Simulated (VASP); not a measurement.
# MgCd2O3 (P-3m1) in VASP: a series of runs

Runs on MgCd2O3. Level: PBE. Tasks: single point, relaxation of cell and atoms.

Program: VASP 6.6.1. These are calculated values, not measurements. Logs are shortened: lines on timing, memory, paths and dates and some standing lists are left out, and cuts for length are marked.

**1. The cell of the first run**

The structure is trigonal, space group P-3m1 (No. 164). The conventional cell has a = 3.238 Å, b = 3.238 Å, c = 8.091 Å, α = 90.00°, β = 90.00°, γ = 120.00°. Within 2.9 Å of Mg (site symmetry -3m) lie 6 O at 2.19 Å. Within 3.5 Å of Cd (site symmetry 3m) lie 6 O at 2.35 to 2.38 Å and 3 Mg at 3.21 Å and 9 Cd at 3.24 to 3.42 Å. Within 3.0 Å of O (site symmetry 3m) lie 3 Mg at 2.19 Å and 3 Cd at 2.38 Å and 3 O at 2.95 Å. O (site symmetry -3m) has 6 Cd at 2.35 Å within 3.1 Å.

**2. Single point, PBE**

File INCAR:

```
  PREC = Accurate
  ENCUT = 840
  EDIFF = 1E-6
  ISMEAR = 0
  SIGMA = 0.02
  LREAL = False
  LASPH = True
  NELM = 120
  ALGO = Normal
  ISIF = 2
  LWAVE = False
  LCHARG = False
  GGA = PE
  NBANDS = 43
  GGA_COMPAT = False
```

File KPOINTS:

```
regular mesh
0
Gamma
  12 12 4
```

File POSCAR:

```
MgCd2O3
1.0
    3.2381692209      0.0000000000      0.0000000000
   -1.6190846104      2.8043368071      0.0000000000
    0.0000000000      0.0000000000      8.0911212327
Mg Cd O
1 2 3
Direct
    0.0000000000      0.0000000000      0.0000000000
    0.6666666667      0.3333333333      0.3232322815
    0.3333333333      0.6666666667      0.6767677185
    0.6666666667      0.3333333333      0.8586371444
    0.3333333333      0.6666666667      0.1413628556
    0.0000000000      0.0000000000      0.5000000000
```

Potentials or basis: VASP PAW PBE potentials, release 64 (Mg_sv, Cd_sv_GW, O).

Run with:

```sh
> cat potpaw_PBE.64/Mg_sv/POTCAR potpaw_PBE.64/Cd_sv_GW/POTCAR potpaw_PBE.64/O/POTCAR > POTCAR
> mpirun -np 1 vasp_std > vasp.out
```

OUTCAR:

```text
PREC = Accurate
   ENCUT = 840
   EDIFF = 1E-6
   ISMEAR = 0
   LREAL = False
   LASPH = True
   NELM = 120
   ISIF = 2
   GGA = PE

 ion  position               nearest neighbor table
   1  0.000  0.000  0.000-
   2  0.667  0.333  0.323-
   3  0.333  0.667  0.677-
   4  0.667  0.333  0.859-
   5  0.333  0.667  0.141-
   6  0.000  0.000  0.500-

  LATTYP: Found a hexagonal cell.
 ALAT       =     3.2381692209
 C/A-ratio  =     2.4986715273

  Lattice vectors:

 A1 = (   3.2381692209,   0.0000000000,   0.0000000000)
 A2 = (  -1.6190846104,   2.8043368071,   0.0000000000)
 A3 = (   0.0000000000,   0.0000000000,   8.0911212327)

Analysis of symmetry for initial positions (statically):
=====================================================================
 Subroutine PRICEL returns:
 Original cell was already a primitive cell.

 Routine SETGRP: Setting up the symmetry group for a
 hexagonal supercell.

 Subroutine GETGRP returns: Found 12 space group operations
 (whereof 12 operations were pure point group operations)
 out of a pool of 24 trial point group operations.

The static configuration has the point symmetry D_3d.

Analysis of symmetry for dynamics (positions and initial velocities):
=====================================================================
 Subroutine PRICEL returns:
 Original cell was already a primitive cell.

 Routine SETGRP: Setting up the symmetry group for a
 hexagonal supercell.

 Subroutine GETGRP returns: Found 12 space group operations
 (whereof 12 operations were pure point group operations)
 out of a pool of 24 trial point group operations.

The dynamic configuration has the point symmetry D_3d.

 Subroutine INISYM returns: Found 12 space group operations
 (whereof 12 operations are pure point group operations),
 and found     1 'primitive' translations

----------------------------------------------------------------------------------------

                                     Primitive cell

  volume of cell :      73.4748

  direct lattice vectors                    reciprocal lattice vectors
     3.238169221  0.000000000  0.000000000     0.308816474  0.178295274  0.000000000
[... 93 lines left out ...]
   NELM   =    120;   NELMIN=  2; NELMDL= -5     # of ELM steps
   EDIFF  = 0.1E-05   stopping-criterion for ELM
   LREAL  =      F    real-space projection
   EDIFFG = 0.1E-04   stopping-criterion for IOM
   NSW    =      0    number of steps for IOM
   IBRION =     -1    ionic relax: 0-MD 1-quasi-New 2-CG
   NFREE  =      0    steps in history (QN), initial steepest desc. (CG)
   ISIF   =      2    stress and relaxation
   ISYM   =      2    0-nonsym 1-usesym 2-fastsym
   POTIM  = 0.5000    time-step for ionic-motion
   TEBEG  =    0.0;   TEEND  =   0.0 temperature during run
   PSTRESS=    0.0 pullay stress
   NELECT =      68.0000    total number of electrons
   NUPDOWN=      -1.0000    fix difference up-down
   EMIN   =  10.00;   EMAX   =-10.00  energy-range for DOS
   EFERMI =   0.00;   METHOD = LEGACY
   ISMEAR =     0;   SIGMA  =   0.02  broadening in eV -4-tet -1-fermi 0-gaus
   EFERMI_NEDOS =   21; number of points for ismear=-14 and -15
   IALGO  =     38    algorithm
   IMIX   =      4    mixing-type and parameters
     AMIX     =   0.40;   BMIX     =  1.00
     AMIX_MAG =   1.60;   BMIX_MAG =  1.00
  volume/ion in A,a.u.               =      12.25        82.64
  Fermi-wavevector in a.u.,A,eV,Ry     =   1.595383  3.014837 34.630192  2.545247
  Thomas-Fermi vector in A             =   2.693310
   LORBIT       =      0    0 simple, 1 ext, 2 COOP (PROOUT), +10 PAW based schemes
   GGA     = PE    functional components
   LHFCALC =     F    Hartree Fock is set to
   AEXX    =    0.0000 exact exchange contribution
   IVDW    =     0    specifies the selected vdW correction
   LEPSILON=     F    determine dielectric tensor
   LRPA    =     F    only Hartree local field effects (RPA)
 non-spin polarized calculation
 Gauss-broadening in eV      SIGMA  =   0.02
  energy-cutoff  :      840.00
  volume of cell :       73.47
 maximum number of plane-waves:      4101
 NGX is ok and might be reduce to    32

 number of electron      67.9999998 magnetization

 Free energy of the ion-electron system (eV)
  ---------------------------------------------------
  ext. energy  EPLUGINS =         0.00000000
  ---------------------------------------------------
  free energy    TOTEN  =       -27.27924654 eV

  energy without entropy =      -27.27924654  energy(sigma->0) =      -27.27924654

 E-fermi :   4.3607     XC(G=0): -11.5569

 val. band max:        4.0465270356   @ k =   0.5000   0.0000   0.5000
 cond. band min:       4.6469649187   @ k =   0.0000   0.0000   0.0000
 fundamental gap:      0.6004378832
 Fermi energy:         4.3606625289

 k-point     1 :       0.0000    0.0000    0.0000
  band No.  band energies     occupation
      1     -96.2619      2.00000
      2     -96.2615      2.00000
      3     -69.0550      2.00000
      4     -57.3574      2.00000
      5     -57.3574      2.00000
      6     -57.3567      2.00000
[... 1093 lines left out ...]
     42      17.1372      0.00000
     43      17.5916      0.00000

 [... further k-points ...]

------------------------ aborting loop because EDIFF is reached ----------------------------------------

  FORCE on cell =-STRESS in cart. coord.  units (eV):
  Direction    XX          YY          ZZ          XY          YZ          ZX
  --------------------------------------------------------------------------------------
  -------------------------------------------------------------------------------------
  Total       -0.0860807     -0.0860807     -0.1069533     -0.0000000      0.0000000     -0.0000000
  in kB       -1.8770584     -1.8770584     -2.3322023     -0.0000000      0.0000000     -0.0000000
  external PRESSURE =      -2.0287731 kB  Pullay stress =       0.0000000 kB

 VOLUME and BASIS-vectors are now :
 -----------------------------------------------------------------------------
  energy-cutoff  :      840.00
  volume of cell :       73.47
      direct lattice vectors                 reciprocal lattice vectors
     3.238169221  0.000000000  0.000000000     0.308816474  0.178295274  0.000000000
    -1.619084610  2.804336807  0.000000000     0.000000000  0.356590548  0.000000000
     0.000000000  0.000000000  8.091121233     0.000000000  0.000000000  0.123592265

 POSITION                                       TOTAL-FORCE (eV/Angst)
 -----------------------------------------------------------------------------------
      0.00000      0.00000      0.00000         0.000000      0.000000      0.000000
      1.61908      0.93478      2.61531         0.000000      0.000000     -0.001309
     -0.00000      1.86956      5.47581        -0.000000     -0.000000      0.001309
      1.61908      0.93478      6.94734         0.000000     -0.000000     -0.012758
     -0.00000      1.86956      1.14378         0.000000      0.000000      0.012758
      0.00000      0.00000      4.04556         0.000000      0.000000      0.000000
 -----------------------------------------------------------------------------------
    total drift:                               -0.000000      0.000000     -0.000000

  FREE ENERGIE OF THE ION-ELECTRON SYSTEM (eV)
  ---------------------------------------------------
  free  energy   TOTEN  =       -27.2792465402 eV

  energy  without entropy=      -27.2792465402  energy(sigma->0) =      -27.27924654
```

OSZICAR:

```text
N       E                     dE             d eps       ncg     rms          rms(c)
DAV:   1     0.189600637336E+04    0.18960E+04   -0.50728E+04  5966   0.302E+03
DAV:   2     0.207334633583E+03   -0.16887E+04   -0.16066E+04  5934   0.957E+02
DAV:   3    -0.161788818288E+02   -0.22351E+03   -0.21572E+03  9078   0.410E+02
DAV:   4    -0.324429534263E+02   -0.16264E+02   -0.16095E+02  9852   0.132E+02
DAV:   5    -0.330243451036E+02   -0.58139E+00   -0.57772E+00  9708   0.211E+01    0.220E+01
DAV:   6    -0.273042292865E+02    0.57201E+01   -0.17976E+01 11046   0.749E+01    0.222E+01
DAV:   7    -0.273847539175E+02   -0.80525E-01   -0.28168E+00  8544   0.123E+01    0.157E+01
DAV:   8    -0.274062793277E+02   -0.21525E-01   -0.13478E+00  8627   0.138E+01    0.251E+00
DAV:   9    -0.272869323003E+02    0.11935E+00   -0.25936E-01  9556   0.665E+00    0.115E+00
DAV:  10    -0.272806074684E+02    0.63248E-02   -0.62925E-02  8249   0.217E+00    0.364E-01
DAV:  11    -0.272797878939E+02    0.81957E-03   -0.68237E-03  9649   0.735E-01    0.223E-01
DAV:  12    -0.272792405750E+02    0.54732E-03   -0.15299E-03  8736   0.367E-01    0.450E-02
DAV:  13    -0.272792460316E+02   -0.54565E-05   -0.19931E-04  8504   0.841E-02    0.210E-02
DAV:  14    -0.272792462931E+02   -0.26155E-06   -0.21099E-05  8094   0.481E-02    0.787E-03
DAV:  15    -0.272792465402E+02   -0.24704E-06   -0.13112E-06  4736   0.104E-02
   1 F= -.27279247E+02 E0= -.27279247E+02  d E =-.197360E-93
```

stdout:

```text
POSCAR found type information on POSCAR MgCdO
 POSCAR found :  3 types and       6 ions
 scaLAPACK will be used
 LDA part: xc-table for (Slater+PW92), standard interpolation
 POSCAR, INCAR and KPOINTS ok, starting setup
 FFT: planning ... GRIDC
 FFT: planning ... GRID_SOFT
 FFT: planning ... GRID
 WAVECAR not read
 entering main loop
```

It took 7.5 min on 1 thread of Intel Xeon Platinum 8259CL at 2.50GHz (Skylake/Cascade Lake), shared host; peak memory 0.57 GiB.

What came out:

```
Free energy            : -27.2792 eV
Pressure               : -0.2 GPa
Largest force          : 0.013 eV/Å
Band gap on the k mesh : 0.60 eV
```

Forces on the atoms (eV/Å):
```
Mg   0.000  0.000  0.000
Cd   0.000  0.000 -0.001
Cd   0.000  0.000  0.001
O    0.000  0.000 -0.013
O    0.000  0.000  0.013
O    0.000  0.000  0.000
```

Levels at points of the mesh, in eV from the valence-band top:
```tsv
k point	band 30	band 31	band 32	band 33	band 34	band 35	band 36	band 37	band 38	band 39
(0.00, 0.00, 0.00)	-0.81	-0.80	-0.80	0.00	0.00	0.60	4.33	4.79	8.80	10.76
(0.50, 0.00, 0.00)	-1.84	-1.19	-0.81	-0.66	-0.35	4.63	5.56	6.27	7.37	9.79
(0.00, 0.00, 0.50)	-1.06	-0.42	-0.42	-0.13	-0.13	2.02	2.84	5.44	8.55	12.48
(0.50, 0.00, 0.50)	-1.66	-1.54	-1.33	-0.11	0.00	4.80	5.07	6.21	7.66	9.49
```

Caveat: semilocal functionals underestimate gaps, and a narrow one can read as zero.

**3. Relaxation of cell and atoms, PBE**

This run uses another cell than the first one, of 16.95 Å³/atom.

File INCAR:

```
ALGO     = Normal         # electronic algorithm
EDIFF    = 1E-7           # SCF threshold, eV
EDIFFG   = -0.08          # ionic threshold
ENCUT    = 600            # plane-wave cutoff, eV
GGA      = PE             # functional
GGA_COMPAT= F            
IBRION   = 2              # ionic algorithm
ISIF     = 3              # what is computed and relaxed
ISMEAR   = 0              # smearing method
LASPH    = T              # aspherical terms in the spheres
LCHARG   = F              # write CHGCAR
LREAL    = F              # projectors in reciprocal space
LWAVE    = F              # write WAVECAR
NELM     = 120            # most SCF steps
NELMIN   = 4            
NSW      = 36             # ionic steps
PREC     = Accurate       # precision mode
SIGMA    = 0.15           # smearing width, eV
```

File KPOINTS:

```
k-points
0
Gamma
  3 3 2
```

File POSCAR:

```
MgCd2O3
1.0
    4.6176290100      0.0000000000      0.0000000000
   -2.3088145000      3.9989840300      0.0000000000
    0.0000000000      0.0000000000      5.5070270500
Mg Cd O
1 2 3
Direct
    0.0000000000      0.0000000000      0.5000000000
    0.3333333300      0.6666666700      0.2335130600
    0.6666666700      0.3333333300      0.7664869400
    0.3333333300      0.6666666700      0.7282968800
    0.6666666700      0.3333333300      0.2717031200
    0.0000000000      0.0000000000      0.0000000000
```

Potentials or basis: VASP PAW PBE potentials, release 64 (Mg, Cd, O).

Run with:

```sh
> cat potpaw_PBE.64/Mg/POTCAR potpaw_PBE.64/Cd/POTCAR potpaw_PBE.64/O/POTCAR > POTCAR
> mpirun -np 1 vasp_std > vasp.out
```

OUTCAR:

```text
EDIFF = 1E-7
   EDIFFG = -0.08
   ENCUT = 600
   GGA = PE
   IBRION = 2
   ISIF = 3
   ISMEAR = 0
   LASPH = T
   LREAL = F
   NELM = 120
   NELMIN = 4
   NSW = 36
   PREC = Accurate

 ion  position               nearest neighbor table
   1  0.000  0.000  0.500-   6 2.75   6 2.75   2 3.04   3 3.04   2 3.04   3 3.04   3 3.04   2 3.04

   2  0.333  0.667  0.234-   5 2.67   5 2.67   5 2.67   4 2.72   4 2.78   1 3.04   1 3.04   1 3.04
                             3 3.70   3 3.70   3 3.70
   3  0.667  0.333  0.766-   4 2.67   4 2.67   4 2.67   5 2.72   5 2.78   1 3.04   1 3.04   1 3.04
                             2 3.70   2 3.70   2 3.70
   4  0.333  0.667  0.728-   3 2.67   3 2.67   3 2.67   2 2.72   2 2.78
   5  0.667  0.333  0.272-   2 2.67   2 2.67   2 2.67   3 2.72   3 2.78
   6  0.000  0.000  0.000-   1 2.75   1 2.75

  LATTYP: Found a hexagonal cell.
 ALAT       =     4.6176290100
 C/A-ratio  =     1.1926092456

  Lattice vectors:

 A1 = (   4.6176290100,   0.0000000000,   0.0000000000)
[... 467 lines left out ...]
[... ionic steps 4 to 9 ...]

--------------------------------------- Ionic step       10  -------------------------------------------

 number of electron      43.9999997 magnetization

------------------------ aborting loop because EDIFF is reached ----------------------------------------
[... 75 lines left out ...]
--------------------------------------- Ionic step       12  -------------------------------------------

 number of electron      43.9999999 magnetization

 Free energy of the ion-electron system (eV)
  ---------------------------------------------------
  ext. energy  EPLUGINS =         0.00000000
  ---------------------------------------------------
  free energy    TOTEN  =       -24.23713588 eV

  energy without entropy =      -24.21570040  energy(sigma->0) =      -24.22641814

 E-fermi :   2.3143     XC(G=0): -11.3071

 val. band max:        2.1929931262   @ k =   0.3333  -0.0000   0.5000
 cond. band min:       4.6726929106   @ k =   0.3333  -0.0000   0.0000
 fundamental gap:      2.4796997844
 Fermi energy:         2.3143295520

 k-point     1 :       0.0000    0.0000    0.0000
  band No.  band energies     occupation
      1     -14.8889      2.00000
      2     -13.8951      2.00000
      3     -13.6466      2.00000
      4      -5.3319      2.00000
      5      -5.3319      2.00000
      6      -5.3036      2.00000
[... 196 lines left out ...]
  FREE ENERGIE OF THE ION-ELECTRON SYSTEM (eV)
  ---------------------------------------------------
  free  energy   TOTEN  =       -24.2371358790 eV

  energy  without entropy=      -24.2157003982  energy(sigma->0) =      -24.22641814

 reached required accuracy - stopping structural energy minimisation
```

OSZICAR:

```text
N       E                     dE             d eps       ncg     rms          rms(c)
DAV:   1     0.341456633257E+03    0.34146E+03   -0.24529E+04   312   0.179E+03
DAV:   2     0.305766937674E+01   -0.33840E+03   -0.32886E+03   342   0.404E+02
DAV:   3    -0.266402577071E+02   -0.29698E+02   -0.27588E+02   376   0.109E+02
[... 145 lines left out ...]
DAV:   5    -0.242371376569E+02    0.46946E-04   -0.17407E-04   356   0.963E-02    0.448E-02
DAV:   6    -0.242371344366E+02    0.32203E-05   -0.36819E-05   338   0.465E-02    0.142E-02
DAV:   7    -0.242371361252E+02   -0.16885E-05   -0.61228E-06   326   0.184E-02    0.532E-03
DAV:   8    -0.242371359067E+02    0.21848E-06   -0.79401E-07   274   0.640E-03    0.219E-03
DAV:   9    -0.242371358790E+02    0.27630E-07   -0.14521E-07   202   0.243E-03
  12 F= -.24237136E+02 E0= -.24226418E+02  d E =-.201283E-02
```

Wall time 2.9 min (1 thread of Intel Xeon 8481C, shared host); peak memory 0.28 GiB.

Results:

| Property | Result |
| --- | --- |
| Free energy | -24.2371 eV |
| Relaxed volume | 12.47 Å³/atom |
| Relaxed cell | a = 4.470 Å, b = 4.470 Å, c = 4.325 Å, α = 90.00°, β = 90.00°, γ = 120.00° |
| Space group after relaxing (to 0.1 Å) | P-3m1 (No. 164) |
| Energy gained by relaxing | 693.4 meV/atom |
| Ionic steps | 12 |
| Pressure after relaxing | 0.0 GPa |
| Largest force after relaxing | 0.015 eV/Å |
| Band gap on the k mesh | zero (bands 22 and 23 overlap by 0.39 eV) |

Forces on the atoms (eV/Å):
```
Mg   0.000  0.000  0.000
Cd   0.000  0.000  0.010
Cd   0.000  0.000 -0.010
O    0.000  0.000 -0.015
O    0.000  0.000  0.015
O    0.000  0.000  0.000
```

Step by step:
| step | energy change (eV) | largest force (eV/Å) | pressure (GPa) | volume (Å³) |
| --- | --- | --- | --- | --- |
| 1 | 0.0000 | 1.5533 | -18.55 | 101.69 |
| 2 | -2.9052 | 1.7458 | -4.09 | 75.40 |
| 3 | -3.0514 | 1.8558 | 4.72 | 70.26 |
| 4 | -3.6908 | 1.0344 | 5.71 | 69.79 |
| 5 | -3.9653 | 0.6662 | 10.24 | 69.03 |
| 6 | -4.0352 | 0.1738 | -6.98 | 78.87 |
| 7 | -4.1459 | 0.1099 | -0.57 | 74.25 |
| 8 | -4.1459 | 0.1160 | -0.39 | 74.15 |
| 9 | -4.1534 | 0.1215 | -0.12 | 74.27 |
| 10 | -4.1584 | 0.1591 | 0.42 | 74.46 |
| 11 | -4.1592 | 0.1425 | -0.23 | 75.12 |
| 12 | -4.1604 | 0.0152 | 0.04 | 74.83 |

Final structure:
```
Mg Cd O
1.0
     4.46988    0.00000    0.00000
    -2.23494    3.87103    0.00000
     0.00000    0.00000    4.32478
Mg Cd O
1 2 3
Direct
  0.00000 0.00000 0.50000
  0.33333 0.66667 0.15364
  0.66667 0.33333 0.84636
  0.33333 0.66667 0.64871
  0.66667 0.33333 0.35129
  0.00000 0.00000 0.00000
```

Caveat: the k points lie up to 0.73 Å⁻¹ apart in the final cell; the volume moved by over 15 % at a fixed basis, so the end points are rough; semilocal functionals underestimate gaps, and a narrow one can read as zero.

The gap in the log of VASP goes by the Fermi energy; the results here count the filled bands.